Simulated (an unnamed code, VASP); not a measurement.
# One calculation of TePb, two programs

Contents of INCAR:

```
SYSTEM = TePb
PREC = Accurate
ENCUT = 520
EDIFF = 1E-6
ISMEAR = -1
SIGMA = 0.02
LREAL = .FALSE.
LASPH = .TRUE.
NELM = 150
ALGO = Normal
ISIF = 2
LWAVE = .FALSE.
LCHARG = .TRUE.
MAGMOM = 0 0 0 0 0 0
LORBIT = 11
LSORBIT = .TRUE.
GGA_COMPAT = .FALSE.
LORBMOM = .TRUE.
GGA = PE
LVHAR = .TRUE.
NBANDS = 32
```

KPOINTS

```
regular mesh
0
G
  8 8 8
  0 0 0
```

Contents of POSCAR:

```
TePb
1.0
    0.0000000000      3.2678555438      3.2678555438
    3.2678555438      0.0000000000      3.2678555438
    3.2678555438      3.2678555438      0.0000000000
Te Pb
1 1
Direct
    0.5000000000      0.5000000000      0.5000000000
    0.0000000000      0.0000000000      0.0000000000
```

Input for the unnamed code:

```yaml
crystal:
  lattice:
    - [0.0, 3.2678555438, 3.2678555438]
    - [3.2678555438, 0.0, 3.2678555438]
    - [3.2678555438, 3.2678555438, 0.0]
  atoms:
    - { symbol: Te, position: [0.5, 0.5, 0.5] }
    - { symbol: Pb, position: [0.0, 0.0, 0.0] }
kpoints:
  mp_grid: { grid: [8, 8, 8] }
  band_path:
    path:
      - [0.0, 0.0, 0.0]
      - [0.5, 0.0, 0.5]
      - [0.625, 0.25, 0.625]
      - [0.375, 0.375, 0.75]
      - [0.5, 0.5, 0.5]
      - [0.5, 0.25, 0.75]
      - [0.0, 0.0, 0.5]
    npoints: 1
hamiltonian:
  xc: pbe
scf:
  occupations: { method: fermi_dirac, width: 0.02 }
  n_extra_bands: 8
magnetization:
  noncollinear: true
  spin_orbit: true
output:
  forces: true
  stress: true
  eigenvalues: true
```

Alike in both runs: task single point; functional PBE; k mesh 8 × 8 × 8; occupations fermi-dirac, width 0.02 eV; non-collinear spin, spin-orbit coupling.

|  | VASP | unnamed code |
| --- | --- | --- |
| version | VASP 6.6.1 | unnamed code |
| potentials or method | VASP PAW PBE potentials, release 64 (Te, Pb_d) | plane waves, PAW |
| plane-wave cutoff (eV) | 520 | 420 |
| valence electrons in the cell | 20 | 30 |

|  | VASP | unnamed code | unnamed code less VASP |
| --- | --- | --- | --- |
| pressure (GPa) | 0.5 | 0.5 | -0.08 |

VASP's potentials hold 20 valence electrons a cell and the unnamed code's 30, so a difference there can come from the potentials and not from the codes.

How long it took:

|  | unnamed code | VASP |
| --- | --- | --- |
| wall time | 5.7 s | not given |
| run on | 2 threads | 1 core |
| processor | Intel Xeon 6975P-C (Granite Rapids) | Intel Xeon 6975P-C (Granite Rapids) |
| launch command | `dft run input.yaml --threads 2 --pin off --max-ram 2211MiB --backend cpu --events-out ev --progress --plain --runs-dir out` | `mpirun -np 1 vasp_ncl > vasp.out` |

Each time is that of a single run on a shared host, so it is rough. A run may also have computed things that aren't shown. The unnamed code was a development build. These times show the scale of the cost.
